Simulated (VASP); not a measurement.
Set up this calculation in VASP 6.6.1, as the native input.

- Task: single point
- Functional: r2SCAN
- Potentials or basis: VASP PAW PBE potentials, release 64 (Ga_d, N)
- Cutoff: 520 eV
- k mesh: 12 × 12 × 6
- Occupations: gaussian, width 0.01 eV
- Spin: no spin polarisation
- Dipole correction: no
- Further INCAR settings: ALGO = Normal; EDIFF = 1e-06; NBANDS = 26

GaN:

```xyz
4
Lattice="3.1831 0.0000 0.0000 -1.5916 2.7567 0.0000 0.0000 0.0000 5.1836" Properties=species:S:1:pos:R:3 pbc="T T T"
Ga    0.0000    1.8378   -0.0046
Ga    1.5916    0.9189    2.5872
N     0.0000    1.8378    1.9485
N     1.5916    0.9189    4.5403
```

The input as run:

POSCAR

```
GaN
1.0
    3.1831495813      0.0000000000      0.0000000000
   -1.5915747906      2.7566884014      0.0000000000
    0.0000000000      0.0000000000      5.1836255286
Ga N
2 2
Direct
    0.3333333333      0.6666666667     -0.0008868509
    0.6666666667      0.3333333333      0.4991131491
    0.3333333333      0.6666666667      0.3758868509
    0.6666666667      0.3333333333      0.8758868509
```

INCAR.step1

```
SYSTEM = GaN
PREC = Accurate ; ENCUT = 520
ISMEAR = 0 ; SIGMA = 0.01
LREAL = .False. ; LASPH = .True.
NELM = 80 ; NBANDS = 26
GGA = PE ; ALGO = Normal
EDIFF = 1E-4 ; LWAVE = .True.
LCHARG = .False.
```

INCAR.step2

```
SYSTEM = GaN
PREC = Accurate ; ENCUT = 520
EDIFF = 1E-6 ; ISMEAR = 0
SIGMA = 0.01 ; LREAL = .False.
LASPH = .True. ; NELM = 80
ALGO = Normal ; ISIF = 2
LWAVE = .False. ; LCHARG = .True.
METAGGA = R2SCAN ; LMIXTAU = .True.
LELF = .True. ; LVHAR = .True.
NBANDS = 26 ; ISTART = 1
```

KPOINTS

```
regular mesh
0
Gamma
  12 12 6
  0 0 0
```

Potentials or basis: VASP PAW PBE potentials, release 64 (Ga_d, N).

Launch:

```console
$ cat potpaw_PBE.64/Ga_d/POTCAR potpaw_PBE.64/N/POTCAR > POTCAR
$ cp INCAR.step1 INCAR
$ mpirun -np 1 vasp_std > vasp.out
$ cp INCAR.step2 INCAR
$ mpirun -np 1 vasp_std > vasp.out
```

Results of the run:

```
Pressure               : 1.1 GPa
Largest force          : 0.005 eV/Å
Band gap on the k mesh : 2.34 eV
```

Caveat: the PAW data sets were made with another functional, which shifts forces and pressure a little.

Wall time 7.1 min on 1 thread of Intel Xeon 8259CL (shared host), peak memory 0.22 GiB.
